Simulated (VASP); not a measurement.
# Be2C (Fm-3m) in VASP: a series of runs

Aim: see how the results for Be2C move with the level of theory and the settings. Levels: RPBE, revPBE. Tasks: single point, relaxation of cell and atoms.

All numbers are computed with VASP 6.6.1; they aren't measurements. Logs are shortened: lines on timing, memory, paths and dates and some standing lists are left out, and cuts for length are marked.

## Step 1: The cell of the first run

Symmetry: Fm-3m, No. 225, cubic system. Conventional cell: a = 4.330 Å, b = 4.330 Å, c = 4.330 Å, α = 90.00°, β = 90.00°, γ = 90.00°. C (site symmetry m-3m) has 8 Be at 1.87 Å within 2.5 Å. Within 2.5 Å of Be (site symmetry -43m) lie 4 C at 1.87 Å and 6 Be at 2.16 Å.

## Step 2: Single point, RPBE

INCAR

```
SYSTEM = Be2C
ALGO     = Normal         ! electronic algorithm
EDIFF    = 1E-6           ! SCF threshold, eV
ENCUT    = 600            ! plane-wave cutoff, eV
GGA      = RP             ! functional
GGA_COMPAT= .False.      
ISIF     = 2              ! what is computed and relaxed
ISMEAR   = 0              ! smearing method
LASPH    = .True.         ! aspherical terms in the spheres
LCHARG   = .False.        ! write CHGCAR
LREAL    = .False.        ! projectors in reciprocal space
LWAVE    = .False.        ! write WAVECAR
NBANDS   = 11             ! bands
NELM     = 120            ! most SCF steps
PREC     = Accurate       ! precision mode
SIGMA    = 0.05           ! smearing width, eV
```

KPOINTS

```
k-points
0
Gamma
  11 11 11
  0 0 0
```

POSCAR

```
Be2C
1.0
    3.0617723600      0.0000000000      0.0000000000
    1.5308861800      2.6515726444      0.0000000000
    1.5308861800      0.8838575481      2.4999266635
C Be
1 2
Direct
    0.0000000000      0.0000000000      0.0000000000
    0.7500000000      0.7500000000      0.7500000000
    0.2500000000      0.2500000000      0.2500000000
```

Potentials or basis: VASP PAW PBE potentials, release 64 (C, Be).

On the command line:

```sh
$ cat potpaw_PBE.64/C/POTCAR potpaw_PBE.64/Be/POTCAR > POTCAR
$ mpirun -np 1 vasp_std > vasp.out
```

OUTCAR:

```text
SYSTEM = Be2C
   EDIFF = 1E-6
   ENCUT = 600
   GGA = RP
   ISIF = 2
   ISMEAR = 0
   LASPH = .True.
   LREAL = .False.
   NELM = 120
   PREC = Accurate

 ion  position               nearest neighbor table
   1  0.000  0.000  0.000-   2 1.87   3 1.87   3 1.87   2 1.87   2 1.87   3 1.87   3 1.87   2 1.87

   2  0.750  0.750  0.750-   1 1.87   1 1.87   1 1.87   1 1.87   3 2.16   3 2.16   3 2.16   3 2.16
                             3 2.16   3 2.16
   3  0.250  0.250  0.250-   1 1.87   1 1.87   1 1.87   1 1.87   2 2.16   2 2.16   2 2.16   2 2.16
                             2 2.16   2 2.16

  LATTYP: Found a face centered cubic cell.
 ALAT       =     4.3299999965

  Lattice vectors:

 A1 = (   3.0617723600,   0.0000000000,   0.0000000000)
 A2 = (   1.5308861800,   2.6515726444,   0.0000000000)
 A3 = (   1.5308861800,   0.8838575481,   2.4999266635)

Analysis of symmetry for initial positions (statically):
=====================================================================
 Subroutine PRICEL returns:
 Original cell was already a primitive cell.

 Routine SETGRP: Setting up the symmetry group for a
 face centered cubic supercell.

 Subroutine GETGRP returns: Found 48 space group operations
 (whereof 48 operations were pure point group operations)
 out of a pool of 48 trial point group operations.

The static configuration has the point symmetry O_h .

Analysis of symmetry for dynamics (positions and initial velocities):
=====================================================================
 Subroutine PRICEL returns:
 Original cell was already a primitive cell.

 Routine SETGRP: Setting up the symmetry group for a
 face centered cubic supercell.

 Subroutine GETGRP returns: Found 48 space group operations
 (whereof 48 operations were pure point group operations)
 out of a pool of 48 trial point group operations.

The dynamic configuration has the point symmetry O_h .

 Subroutine INISYM returns: Found 48 space group operations
 (whereof 48 operations are pure point group operations),
 and found     1 'primitive' translations

----------------------------------------------------------------------------------------

                                     Primitive cell

  volume of cell :      20.2957

  direct lattice vectors                    reciprocal lattice vectors
     3.061772360  0.000000000  0.000000000     0.326608213 -0.188567340 -0.133337245
     1.530886180  2.651572644  0.000000000     0.000000000  0.377134680 -0.133337245
     1.530886180  0.883857548  2.499926664     0.000000000  0.000000000  0.400011734

[... 96 lines left out ...]
   NELECT =       8.0000    total number of electrons
   NUPDOWN=      -1.0000    fix difference up-down
   EMIN   =  10.00;   EMAX   =-10.00  energy-range for DOS
   EFERMI =   0.00;   METHOD = LEGACY
   ISMEAR =     0;   SIGMA  =   0.05  broadening in eV -4-tet -1-fermi 0-gaus
   EFERMI_NEDOS =   21; number of points for ismear=-14 and -15
   IALGO  =     38    algorithm
   IMIX   =      4    mixing-type and parameters
     AMIX     =   0.40;   BMIX     =  1.00
     AMIX_MAG =   1.60;   BMIX_MAG =  1.00
  volume/ion in A,a.u.               =       6.77        45.65
  Fermi-wavevector in a.u.,A,eV,Ry     =   1.200338  2.268310 19.603432  1.440812
  Thomas-Fermi vector in A             =   2.336177
   LORBIT       =      0    0 simple, 1 ext, 2 COOP (PROOUT), +10 PAW based schemes
   GGA     = RP    functional components
   LHFCALC =     F    Hartree Fock is set to
   AEXX    =    0.0000 exact exchange contribution
   IVDW    =     0    specifies the selected vdW correction
   LEPSILON=     F    determine dielectric tensor
   LRPA    =     F    only Hartree local field effects (RPA)
 non-spin polarized calculation
 Gauss-broadening in eV      SIGMA  =   0.05
  energy-cutoff  :      600.00
  volume of cell :       20.30
 maximum number of plane-waves:       690
   NGX = 13   NGY = 13   NGZ = 13

 number of electron       8.0000000 magnetization

 Free energy of the ion-electron system (eV)
  ---------------------------------------------------
  ext. energy  EPLUGINS =         0.00000000
  ---------------------------------------------------
  free energy    TOTEN  =       -16.44812262 eV

  energy without entropy =      -16.44812262  energy(sigma->0) =      -16.44812262

 E-fermi :   8.1198     XC(G=0): -11.4148

 val. band max:        7.8230133763   @ k =   0.0000   0.0000   0.0000
 cond. band min:       9.0605198043   @ k =   0.4545   0.4545   0.0000
 fundamental gap:      1.2375064280
 Fermi energy:         8.1198459005

 k-point     1 :       0.0000    0.0000    0.0000
  band No.  band energies     occupation
      1      -7.2732      2.00000
      2       7.8230      2.00000
      3       7.8230      2.00000
      4       7.8230      2.00000
      5      12.0106      0.00000
      6      12.0106      0.00000
      7      12.0106      0.00000
      8      14.5435      0.00000
      9      21.0592      0.00000
     10      21.0592      0.00000
     11      21.0592      0.00000
[... 309 lines left out ...]
 k-point    24 :      -0.1818    0.1818    0.0000
  band No.  band energies     occupation
      1      -5.9051      2.00000
      2       2.9150      2.00000
      3       4.3399      2.00000
      4       6.8153      2.00000
      5      13.7666      0.00000
      6      14.0158      0.00000
      7      15.5026      0.00000
      8      15.9243      0.00000
      9      16.8279      0.00000
     10      22.7756      0.00000
     11      23.9344      0.00000

 [... further k-points ...]

------------------------ aborting loop because EDIFF is reached ----------------------------------------

  FORCE on cell =-STRESS in cart. coord.  units (eV):
  Direction    XX          YY          ZZ          XY          YZ          ZX
  --------------------------------------------------------------------------------------
  -------------------------------------------------------------------------------------
  Total        0.5155489      0.5155489      0.5155489     -0.0000000     -0.0000000      0.0000000
  in kB       40.6983438     40.6983438     40.6983438     -0.0000000     -0.0000000      0.0000000
  external PRESSURE =      40.6983438 kB  Pullay stress =       0.0000000 kB

 VOLUME and BASIS-vectors are now :
 -----------------------------------------------------------------------------
  energy-cutoff  :      600.00
  volume of cell :       20.30
      direct lattice vectors                 reciprocal lattice vectors
     3.061772360  0.000000000  0.000000000     0.326608213 -0.188567340 -0.133337245
     1.530886180  2.651572644  0.000000000     0.000000000  0.377134680 -0.133337245
     1.530886180  0.883857548  2.499926664     0.000000000  0.000000000  0.400011734

 POSITION                                       TOTAL-FORCE (eV/Angst)
 -----------------------------------------------------------------------------------
      0.00000      0.00000      0.00000         0.000000      0.000000     -0.000000
      4.59266      2.65157      1.87494         0.000000     -0.000000      0.000000
      1.53089      0.88386      0.62498        -0.000000      0.000000     -0.000000
 -----------------------------------------------------------------------------------
    total drift:                                0.000000     -0.000000     -0.000000

  FREE ENERGIE OF THE ION-ELECTRON SYSTEM (eV)
  ---------------------------------------------------
  free  energy   TOTEN  =       -16.4481226209 eV

  energy  without entropy=      -16.4481226209  energy(sigma->0) =      -16.44812262
```

OSZICAR:

```text
N       E                     dE             d eps       ncg     rms          rms(c)
DAV:   1     0.781486165361E+01    0.78149E+01   -0.41982E+03  1232   0.743E+02
DAV:   2    -0.165430753366E+02   -0.24358E+02   -0.22783E+02  1591   0.133E+02
DAV:   3    -0.175019964674E+02   -0.95892E+00   -0.95267E+00  1663   0.203E+01
DAV:   4    -0.175069265427E+02   -0.49301E-02   -0.49293E-02  1421   0.160E+00
DAV:   5    -0.175069499481E+02   -0.23405E-04   -0.23405E-04  1559   0.103E-01    0.534E+00
DAV:   6    -0.164977685435E+02    0.10092E+01   -0.29032E+00  1274   0.808E+00    0.221E+00
DAV:   7    -0.164515741376E+02    0.46194E-01   -0.19886E-01  1565   0.309E+00    0.132E+00
DAV:   8    -0.164482605707E+02    0.33136E-02   -0.11251E-02  1268   0.128E+00    0.241E-01
DAV:   9    -0.164480934267E+02    0.16714E-03   -0.25432E-04  1597   0.103E-01    0.145E-01
DAV:  10    -0.164481233802E+02   -0.29954E-04   -0.24325E-04  1400   0.104E-01    0.154E-02
DAV:  11    -0.164481224001E+02    0.98013E-06   -0.30194E-05  1489   0.296E-02    0.278E-03
DAV:  12    -0.164481226209E+02   -0.22076E-06   -0.10392E-06  1189   0.829E-03
   1 F= -.16448123E+02 E0= -.16448123E+02  d E =-.314123E-19
```

stdout:

```text
POSCAR found type information on POSCAR C Be
 POSCAR found :  2 types and       3 ions
 scaLAPACK will be used
 -----------------------------------------------------------------------------
|                                                                             |
|                                                                             |
|     You enforced a specific xc type in the INCAR file but a different       |
|     I HOPE YOU KNOW WHAT YOU ARE DOING!                                     |
|                                                                             |
 -----------------------------------------------------------------------------

 LDA part: xc-table for (Slater+PW92), standard interpolation
 POSCAR, INCAR and KPOINTS ok, starting setup
 FFT: planning ... GRIDC
 FFT: planning ... GRID_SOFT
 FFT: planning ... GRID
 WAVECAR not read
 entering main loop
```

It took 9.4 s on 1 thread of AMD EPYC 7R13 (Zen 3), shared host; peak memory 0.11 GiB.

Results:

```yaml
Free_energy: -16.4481 eV
Pressure: 4.1 GPa
Band_gap_on_the_k_mesh: 1.24 eV (least direct gap 4.19 eV)
```

Caveat: the cell stands under pressure; the PAW data sets were made with another functional, which shifts forces and pressure a little; an odd mesh through Γ misses points on the zone boundary, where band edges can lie.

[end of part 1 of 3]
